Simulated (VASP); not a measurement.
# NiO (rock salt type) (Fm-3m) in VASP: notebook

The runs below take NiO (rock salt type) through single point, with r2SCAN, PBE.

Program: VASP 6.6.1. These are calculated values, not measurements. Logs are shortened: lines on timing, memory, paths and dates and some standing lists are left out, and cuts for length are marked.

**1. The cell of the first run**

Symmetry: Fm-3m, No. 225, cubic system. Conventional cell: a = 4.173 Å, b = 4.173 Å, c = 4.173 Å, α = 90.00°, β = 90.00°, γ = 90.00°. Within 2.8 Å of Ni (site symmetry m-3m) lie 6 O at 2.09 Å. Within 2.8 Å of O (site symmetry m-3m) lie 6 Ni at 2.09 Å.

**2. Single point, r2SCAN**

The input, POSCAR:

```
NiO
1.0
    0.0000000000      2.0867400282      2.0867400282
    2.0867400282      0.0000000000      2.0867400282
    2.0867400282      2.0867400282      0.0000000000
Ni O
1 1
Direct
    0.0000000000      0.0000000000      0.0000000000
    0.5000000000      0.5000000000      0.5000000000
```

The input, INCAR.step1:

```
PREC = Accurate ; ENCUT = 520
ISMEAR = -1 ; SIGMA = 0.1
LREAL = False ; LASPH = True
NELM = 80 ; NBANDS = 15
GGA = PE ; ALGO = Normal
EDIFF = 1E-4 ; LWAVE = True
LCHARG = False
```

The input, INCAR.step2:

```
PREC = Accurate ; ENCUT = 520
EDIFF = 1E-6 ; ISMEAR = -1
SIGMA = 0.1 ; LREAL = False
LASPH = True ; NELM = 80
ALGO = Normal ; ISIF = 2
LWAVE = False ; LCHARG = True
METAGGA = R2SCAN ; LMIXTAU = True
LELF = True ; LVHAR = True
NBANDS = 15 ; ISTART = 1
```

The input, KPOINTS:

```
regular mesh
0
Gamma
  14 14 14
```

Potentials or basis: VASP PAW PBE potentials, release 64 (Ni, O).

Command:

```sh
cat potpaw_PBE.64/Ni/POTCAR potpaw_PBE.64/O/POTCAR > POTCAR
cp INCAR.step1 INCAR
mpirun -np 1 vasp_std > vasp.out
cp INCAR.step2 INCAR
mpirun -np 1 vasp_std > vasp.out
```

OUTCAR:

```text
PREC = Accurate
   ENCUT = 520
   EDIFF = 1E-6
   ISMEAR = -1
   LREAL = False
   LASPH = True
   NELM = 80
   ISIF = 2
   METAGGA = R2SCAN
   ISTART = 1

 ion  position               nearest neighbor table
   1  0.000  0.000  0.000-   2 2.09   2 2.09   2 2.09   2 2.09   2 2.09   2 2.09
   2  0.500  0.500  0.500-   1 2.09   1 2.09   1 2.09   1 2.09   1 2.09   1 2.09

  LATTYP: Found a face centered cubic cell.
 ALAT       =     4.1734800564

  Lattice vectors:

 A1 = (   0.0000000000,   2.0867400282,   2.0867400282)
 A2 = (   2.0867400282,   0.0000000000,   2.0867400282)
 A3 = (   2.0867400282,   2.0867400282,   0.0000000000)

Analysis of symmetry for initial positions (statically):
=====================================================================
 Subroutine PRICEL returns:
 Original cell was already a primitive cell.

 Routine SETGRP: Setting up the symmetry group for a
 face centered cubic supercell.

 Subroutine GETGRP returns: Found 48 space group operations
 (whereof 48 operations were pure point group operations)
 out of a pool of 48 trial point group operations.

The static configuration has the point symmetry O_h .

Analysis of symmetry for dynamics (positions and initial velocities):
=====================================================================
 Subroutine PRICEL returns:
 Original cell was already a primitive cell.

 Routine SETGRP: Setting up the symmetry group for a
 face centered cubic supercell.

 Subroutine GETGRP returns: Found 48 space group operations
 (whereof 48 operations were pure point group operations)
 out of a pool of 48 trial point group operations.

The dynamic configuration has the point symmetry O_h .

 Subroutine INISYM returns: Found 48 space group operations
 (whereof 48 operations are pure point group operations),
 and found     1 'primitive' translations

----------------------------------------------------------------------------------------

                                     Primitive cell

  volume of cell :      18.1734

  direct lattice vectors                    reciprocal lattice vectors
     0.000000000  2.086740028  2.086740028    -0.239608189  0.239608189  0.239608189
     2.086740028  0.000000000  2.086740028     0.239608189 -0.239608189  0.239608189
     2.086740028  2.086740028  0.000000000     0.239608189  0.239608189 -0.239608189

  length of vectors
     2.951096049  2.951096049  2.951096049     0.415013558  0.415013558  0.415013558

  position of ions in fractional coordinates (direct lattice)
     0.000000000  0.000000000  0.000000000
     0.500000000  0.500000000  0.500000000

  ion indices of the primitive-cell ions
   primitive index   ion index
                 1           1
                 2           2

----------------------------------------------------------------------------------------

 KPOINTS: regular mesh

Automatic generation of k-mesh.
 Grid dimensions read from file:
 generate k-points for:   14   14   14

 Generating k-lattice:

  Cartesian coordinates                     Fractional coordinates (reciprocal lattice)
    -0.017114871  0.017114871  0.017114871     0.071428571  0.000000000  0.000000000
     0.017114871 -0.017114871  0.017114871     0.000000000  0.071428571  0.000000000
     0.017114871  0.017114871 -0.017114871     0.000000000  0.000000000  0.071428571

  Length of vectors
     0.029643826  0.029643826  0.029643826

  Shift w.r.t. Gamma in fractional coordinates (k-lattice)
     0.000000000  0.000000000  0.000000000

 Subroutine IBZKPT returns following result:
 ===========================================

 Found    104 irreducible k-points:

 Following reciprocal coordinates:
            Coordinates               Weight
  0.000000  0.000000  0.000000      1.000000
  0.071429  0.000000  0.000000      8.000000
  0.142857  0.000000  0.000000      8.000000
  0.214286  0.000000  0.000000      8.000000
  0.285714  0.000000  0.000000      8.000000
  0.357143  0.000000  0.000000      8.000000
[... 16 lines left out ...]
  0.214286  0.142857  0.000000     24.000000
  0.285714  0.142857  0.000000     24.000000
 [... further k-points ...]
   k-points           NKPTS =    104   k-points in BZ     NKDIM =    104   number of bands    NBANDS=     15
   number of dos      NEDOS =    301   number of ions     NIONS =      2
   total plane-waves  NPLWV =  13824
   dimension x,y,z NGX =    24 NGY =   24 NGZ =   24
   dimension x,y,z NGXF=    48 NGYF=   48 NGZF=   48
   ions per type =               1   1
   NGX,Y,Z   is equivalent  to a cutoff of  13.52, 13.52, 13.52 a.u.
   NGXF,Y,Z  is equivalent  to a cutoff of  27.04, 27.04, 27.04 a.u.
 SYSTEM =  unknown system
   PREC   = accura    normal or accurate (medium, high low for compatibility)
   ISTART =      1    job   : 0-new  1-cont  2-samecut
   ICHARG =      0    charge: 1-file 2-atom 10-const
   ISPIN  =      1    spin polarized calculation?
   LNONCOLLINEAR =      F non collinear calculations
   LSORBIT =      F    spin-orbit coupling
   LASPH  =      T    aspherical Exc in radial PAW
   ENCUT  =  520.0 eV  38.22 Ry    6.18 a.u.   5.49  5.49  5.49*2*pi/ulx,y,z
   NELM   =     80;   NELMIN=  2; NELMDL=  0     # of ELM steps
   EDIFF  = 0.1E-05   stopping-criterion for ELM
   LREAL  =      F    real-space projection
   EDIFFG = 0.1E-04   stopping-criterion for IOM
   NSW    =      0    number of steps for IOM
   IBRION =     -1    ionic relax: 0-MD 1-quasi-New 2-CG
   NFREE  =      0    steps in history (QN), initial steepest desc. (CG)
   ISIF   =      2    stress and relaxation
   ISYM   =      2    0-nonsym 1-usesym 2-fastsym
   POTIM  = 0.5000    time-step for ionic-motion
   TEBEG  =    0.0;   TEEND  =   0.0 temperature during run
   PSTRESS=    0.0 pullay stress
   NELECT =      16.0000    total number of electrons
   NUPDOWN=      -1.0000    fix difference up-down
   EMIN   =  10.00;   EMAX   =-10.00  energy-range for DOS
   EFERMI =   0.00;   METHOD = LEGACY
   ISMEAR =    -1;   SIGMA  =   0.10  broadening in eV -4-tet -1-fermi 0-gaus
   EFERMI_NEDOS =   21; number of points for ismear=-14 and -15
   IALGO  =     38    algorithm
   IMIX   =      4    mixing-type and parameters
     AMIX     =   0.40;   BMIX     =  1.00
     AMIX_MAG =   1.60;   BMIX_MAG =  1.00
  volume/ion in A,a.u.               =       9.09        61.32
  Fermi-wavevector in a.u.,A,eV,Ry     =   1.569049  2.965072 33.496380  2.461914
  Thomas-Fermi vector in A             =   2.670989
   LORBIT       =      0    0 simple, 1 ext, 2 COOP (PROOUT), +10 PAW based schemes
   METAGGA = R2SCAN    functional components
   LHFCALC =     F    Hartree Fock is set to
   AEXX    =    0.0000 exact exchange contribution
   IVDW    =     0    specifies the selected vdW correction
   LEPSILON=     F    determine dielectric tensor
   LRPA    =     F    only Hartree local field effects (RPA)
 non-spin polarized calculation
  energy-cutoff  :      520.00
  volume of cell :       18.17
 maximum number of plane-waves:       531
 NGX is ok and might be reduce to    24
   NGX = 11   NGY = 11   NGZ = 11

 number of electron      16.0000002 magnetization

 Free energy of the ion-electron system (eV)
  ---------------------------------------------------
  ext. energy  EPLUGINS =         0.00000000
  ---------------------------------------------------
  free energy    TOTEN  =       -19.27815457 eV

  energy without entropy =      -19.21861976  energy(sigma->0) =      -19.24838716

 E-fermi :   7.8424     XC(G=0): -13.4274

 val. band max:        7.8290400795   @ k =  -0.4286   0.3571   0.0714
 cond. band min:       7.8507732189   @ k =   0.2857   0.2143   0.0714
 fundamental gap:      0.0217331394
 Fermi energy:         7.8423766018

 k-point     1 :       0.0000    0.0000    0.0000
  band No.  band energies     occupation
      1     -13.8601      2.00000
      2       4.4262      2.00000
      3       4.4262      2.00000
      4       4.4262      2.00000
      5       5.5891      2.00000
      6       5.5891      2.00000
      7       5.5892      2.00000
      8       6.3133      2.00000
      9       6.3135      2.00000
     10       9.8737      0.00000
     11      26.4090      0.00000
     12      27.5054      0.00000
     13      27.5054      0.00000
     14      27.5054      0.00000
     15      31.4413      0.00000

 k-point     2 :       0.0714    0.0000    0.0000
  band No.  band energies     occupation
      1     -13.8041      2.00000
      2       3.9587      2.00000
      3       4.1715      2.00000
      4       4.1716      2.00000
      5       5.6532      2.00000
      6       5.6533      2.00000
      7       5.7310      2.00000
      8       6.5635      1.99999
      9       6.5636      1.99999
     10      10.2314      0.00000
     11      25.0517      0.00000
     12      27.3586      0.00000
     13      27.3586      0.00000
     14      28.3516      0.00000
     15      30.8742      0.00000

 k-point     3 :       0.1429    0.0000    0.0000
  band No.  band energies     occupation
      1     -13.6436      2.00000
      2       2.9922      2.00000
      3       3.6691      2.00000
      4       3.6692      2.00000
      5       5.7765      2.00000
      6       5.7766      2.00000
      7       5.9296      2.00000
      8       7.1125      1.99865
      9       7.1126      1.99865
     10      11.0923      0.00000
     11      23.2108      0.00000
     12      26.7318      0.00000
     13      26.7319      0.00000
     14      28.8857      0.00000
     15      30.3956      0.00000
[... 343 lines left out ...]
 k-point    23 :       0.2143    0.1429    0.0000
  band No.  band energies     occupation
      1     -13.4099      2.00000
      2       1.8853      2.00000
      3       3.4744      2.00000
      4       3.5640      2.00000
      5       5.4279      2.00000
      6       6.2272      2.00000
      7       6.3433      2.00000
      8       6.7302      1.99997
      9       7.5654      1.88199
     10      12.4659      0.00000
     11      22.5225      0.00000
     12      24.3047      0.00000
     13      25.5994      0.00000
     14      26.5023      0.00000
     15      32.7950      0.00000

 k-point    24 :       0.2857    0.1429    0.0000
  band No.  band energies     occupation
      1     -13.1764      2.00000
      2       1.2346      2.00000
      3       2.9200      2.00000
      4       3.1660      2.00000
      5       5.5684      2.00000
      6       6.2933      2.00000
      7       6.4614      2.00000
      8       7.2368      1.99532
      9       8.0155      0.30079
     10      13.3650      0.00000
     11      21.0727      0.00000
     12      23.0697      0.00000
     13      24.9843      0.00000
     14      27.3478      0.00000
     15      33.0660      0.00000

 [... further k-points ...]
[... 5 lines left out ...]
  --------------------------------------------------------------------------------------
  -------------------------------------------------------------------------------------
  Total       -1.0311658     -1.0311658     -1.0311658      0.0000000      0.0000000     -0.0000000
  in kB      -90.9084061    -90.9084061    -90.9084061      0.0000000      0.0000000     -0.0000000
  external PRESSURE =     -90.9084061 kB  Pullay stress =       0.0000000 kB

 VOLUME and BASIS-vectors are now :
 -----------------------------------------------------------------------------
  energy-cutoff  :      520.00
  volume of cell :       18.17
      direct lattice vectors                 reciprocal lattice vectors
     0.000000000  2.086740028  2.086740028    -0.239608189  0.239608189  0.239608189
     2.086740028  0.000000000  2.086740028     0.239608189 -0.239608189  0.239608189
     2.086740028  2.086740028  0.000000000     0.239608189  0.239608189 -0.239608189

 POSITION                                       TOTAL-FORCE (eV/Angst)
 -----------------------------------------------------------------------------------
      0.00000      0.00000      0.00000         0.000000      0.000000      0.000000
      2.08674      2.08674      2.08674         0.000000      0.000000      0.000000
 -----------------------------------------------------------------------------------
    total drift:                                0.000000     -0.000000     -0.000000

  FREE ENERGIE OF THE ION-ELECTRON SYSTEM (eV)
  ---------------------------------------------------
  free  energy   TOTEN  =       -19.2781545717 eV

  energy  without entropy=      -19.2186197572  energy(sigma->0) =      -19.24838716
```

Wall time 37 s (1 thread of Intel Xeon 6975P-C (Granite Rapids), shared host); peak memory 0.16 GiB.

What came out:

```
Free energy            : -19.2782 eV
Pressure               : -9.1 GPa
Band gap on the k mesh : zero (band 8 reaches 9.15 eV, above the bottom of band 9 at 6.31 eV)
```

Levels at points of the mesh, in eV from the Fermi level:
| k point | band 4 | band 5 | band 6 | band 7 | band 8 | band 9 | band 10 | band 11 | band 12 | band 13 |
| --- | --- | --- | --- | --- | --- | --- | --- | --- | --- | --- |
| (0.00, 0.00, 0.00) | -3.42 | -2.25 | -2.25 | -2.25 | -1.53 | -1.53 | 2.03 | 18.57 | 19.66 | 19.66 |
| (0.50, 0.00, 0.00) | -5.74 | -1.43 | -1.43 | -1.05 | 1.30 | 1.30 | 6.15 | 10.77 | 14.87 | 14.87 |
| (0.50, 0.50, 0.00) | -4.71 | -3.16 | -1.21 | -1.21 | -1.14 | -0.61 | 6.93 | 11.31 | 12.85 | 17.68 |

Caveat: the PAW data sets were made with another functional, which shifts forces and pressure a little; the run has no spin polarisation; semilocal functionals often make such compounds metallic where correlation or magnetic order opens a gap, which also shifts bond lengths. With open d or f shells a metallic result of r2SCAN can be an artefact of self-interaction; +U or a hybrid may open a gap.

**3. Single point, r2SCAN**

This run uses another cell than the first one, of 9.36 Å³/atom, 1.030 times its volume.

The input, POSCAR:

```
NiO
1.0
    0.0000000000      2.1071995684      2.1071995684
    2.1071995684      0.0000000000      2.1071995684
    2.1071995684      2.1071995684      0.0000000000
Ni O
1 1
Direct
    0.0000000000      0.0000000000      0.0000000000
    0.5000000000      0.5000000000      0.5000000000
```

The input, INCAR.step1:

```
SYSTEM = NiO
PREC = Accurate
ENCUT = 520
ISMEAR = -1
SIGMA = 0.1
LREAL = .False.
LASPH = .True.
NELM = 80
NBANDS = 15
GGA = PE
ALGO = Normal
EDIFF = 1E-4
LWAVE = .True.
LCHARG = .False.
```

The input, INCAR.step2:

```
SYSTEM = NiO
PREC = Accurate
ENCUT = 520
EDIFF = 1E-6
ISMEAR = -1
SIGMA = 0.1
LREAL = .False.
LASPH = .True.
NELM = 80
ALGO = Normal
ISIF = 2
LWAVE = .False.
LCHARG = .False.
METAGGA = R2SCAN
LMIXTAU = .True.
NBANDS = 15
ISTART = 1
```

The input, KPOINTS:

```
Automatic mesh
0
Gamma
  14 14 14
  0 0 0
```

Potentials or basis: VASP PAW PBE potentials, release 64 (Ni, O).

Command:

```sh
cat potpaw_PBE.64/Ni/POTCAR potpaw_PBE.64/O/POTCAR > POTCAR
cp INCAR.step1 INCAR
mpirun -np 1 vasp_std > vasp.out
cp INCAR.step2 INCAR
mpirun -np 1 vasp_std > vasp.out
```

Run time: 36 s. Hardware: 1 thread of Intel Xeon 6975P-C (Granite Rapids), shared host; peak memory 0.16 GiB.

Results (log left out):

```yaml
Free_energy: -19.2390 eV
Pressure: -14.3 GPa
Band_gap_on_the_k_mesh: zero (band 8 reaches 8.66 eV, above the bottom of band 9 at 5.95 eV)
```

Levels at points of the mesh, in eV from the Fermi level:
```csv
k point,band 6,band 7,band 8,band 9,band 10,band 11
"(0.00, 0.00, 0.00)",-2.16,-2.16,-1.45,-1.45,1.89,18.47
"(0.50, 0.00, 0.00)",-1.38,-1.02,1.26,1.26,6.11,10.50
"(0.50, 0.50, 0.00)",-1.17,-1.17,-1.08,-0.61,6.76,11.13
```

Caveat: the PAW data sets were made with another functional, which shifts forces and pressure a little; the run has no spin polarisation; semilocal functionals often make such compounds metallic where correlation or magnetic order opens a gap, which also shifts bond lengths. With open d or f shells a metallic result of r2SCAN can be an artefact of self-interaction; +U or a hybrid may open a gap.

**4. Single point, PBE**

This run uses another cell than the first one, of 8.46 Å³/atom, 0.931 times its volume.

The input, INCAR:

```
SYSTEM = NiO
PREC = Accurate
ENCUT = 520
EDIFF = 1E-7
ISMEAR = -1
SIGMA = 0.06122561905347299
LREAL = .FALSE.
LASPH = .TRUE.
NELM = 80
ALGO = Normal
ISIF = 2
LWAVE = .FALSE.
LCHARG = .TRUE.
GGA = PE
LELF = .TRUE.
LVHAR = .TRUE.
NBANDS = 15
```

The input, KPOINTS:

```
regular mesh
0
G
  45 45 45
  0 0 0
```

The input, POSCAR:

```
NiO
1.0
    0.0000000000      2.0373728139      2.0373728139
    2.0373728139      0.0000000000      2.0373728139
    2.0373728139      2.0373728139      0.0000000000
Ni O
1 1
Direct
    0.0000000000      0.0000000000      0.0000000000
    0.5000000000      0.5000000000      0.5000000000
```

Command:

```sh
cat potpaw_PBE.64/Ni/POTCAR potpaw_PBE.64/O/POTCAR > POTCAR
mpirun -np 1 vasp_std > vasp.out
```

It took 3.3 min on 1 thread of Intel Xeon 6975P-C (Granite Rapids), shared host; peak memory 0.66 GiB.

The run converged. Its results:

* Free energy: -11.3405 eV
* Pressure: 15.0 GPa
* Band gap on the k mesh: zero (band 8 reaches 10.44 eV, above the bottom of band 9 at 7.29 eV)

Levels at points of the mesh, in eV from the Fermi level:
```
           k point  band 4  band 5  band 6  band 7  band 8  band 9  band 10  band 11  band 12  band 13
(0.00, 0.00, 0.00)   -3.45   -2.13   -2.13   -2.13   -1.75   -1.75     2.02    18.03    19.63    19.63
```

Caveat: the run has no spin polarisation; semilocal functionals often make such compounds metallic where correlation or magnetic order opens a gap, which also shifts bond lengths.

**5. Overview**

| level | cell | k mesh | smearing | gap on the mesh (eV) | pressure (GPa) |
| --- | --- | --- | --- | --- | --- |
| r2SCAN | a = 2.951 Å, angles 60.0°, 2 atoms | 14 × 14 × 14 | fermi-dirac 0.1 eV | none | -9.1 |
| r2SCAN | a = 2.980 Å, angles 60.0°, 2 atoms | 14 × 14 × 14 | fermi-dirac 0.1 eV | none | -14.3 |
| PBE | a = 2.881 Å, angles 60.0°, 2 atoms | 45 × 45 × 45 | fermi-dirac 0.0612256 eV | none | 15.0 |

Alike in all rows: task single point; potentials or basis VASP PAW PBE potentials, release 64 (Ni, O); no spin polarisation; cutoff (eV) 520.

Caveats: the run has no spin polarisation; semilocal functionals often make such compounds metallic where correlation or magnetic order opens a gap, which also shifts bond lengths; the PAW data sets were made with another functional, which shifts forces and pressure a little (some runs).

Absolute energies hang on the potentials; compare differences alone.
